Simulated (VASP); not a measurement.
## Gd: single point with PBE+U

Crystal: Gd.

```
CELL_PARAMETERS angstrom
3.65157 0.00000 0.00000
-1.82578 3.16235 0.00000
0.00000 0.00000 5.85285
ATOMIC_POSITIONS crystal
Gd 0.33333 0.66667 0.75000
Gd 0.66667 0.33333 0.25000
```

- Program: VASP 6.6.1
- Task: single point
- Functional: PBE
- Potentials or basis: VASP PAW PBE potentials, release 64 (Gd)
- Cutoff: 600 eV
- k mesh: 7 × 7 × 4
- Occupations: gaussian, width 0.1 eV
- Spin: collinear spin, ferromagnetic start
- Starting moments: [8.25, 8.25] μB
- Hubbard terms: Gd f U = 6.0 eV
- Dipole correction: no
- Further INCAR settings: ALGO = Normal; EDIFF = 1e-06; NBANDS = 29

```yaml
Pressure: 0.2 GPa
Net_moment: 15.71 μB per cell
Site_moments: Gd +7.13 μB
Valence_electrons_inside_the_program's_atomic_spheres: Gd 15.17
```

Stress tensor (GPa, compression positive):
```
 0.34  0.00  0.00
 0.00  0.34  0.00
 0.00  0.00 -0.05
```

Levels at points of the mesh, in eV from the Fermi level:
Spin up:
| k point | band 22 | band 23 | band 24 | band 25 | band 26 | band 27 | band 28 | band 29 |
| --- | --- | --- | --- | --- | --- | --- | --- | --- |
| (0.00, 0.00, 0.00) | -8.09 | -5.20 | -2.63 | 0.75 | 1.16 | 1.16 | 1.25 | 1.75 |
| (0.00, 0.00, 0.50) | -8.09 | -3.75 | -3.75 | 0.26 | 0.26 | 1.09 | 1.09 | 1.09 |
Spin down:
| k point | band 8 | band 9 | band 10 | band 11 | band 12 | band 13 |
| --- | --- | --- | --- | --- | --- | --- |
| (0.00, 0.00, 0.00) | -20.16 | -4.20 | -1.46 | 1.66 | 2.23 | 2.23 |
| (0.00, 0.00, 0.50) | -20.21 | -2.69 | -2.69 | 1.34 | 1.34 | 2.22 |

Eigenvalues of the final occupation matrices:
```
    site  spin  trace                         eigenvalues
site 1 f     1   6.93  0.99 0.99 0.99 0.99 0.99 0.99 0.99
site 1 f     2   0.00  0.00 0.00 0.00 0.00 0.00 0.00 0.00
site 2 f     1   6.93  0.99 0.99 0.99 0.99 0.99 0.99 0.99
site 2 f     2   0.00  0.00 0.00 0.00 0.00 0.00 0.00 0.00
```

Run time: 3.3 min on 1 thread of Intel(R) Xeon(R) Processor (Emerald Rapids), on a shared host, peak memory 0.28 GiB.

Caveat: spin-orbit coupling is left out, which moves the levels of the heavy elements. The state reached can hang on the start; a lower one may exist.
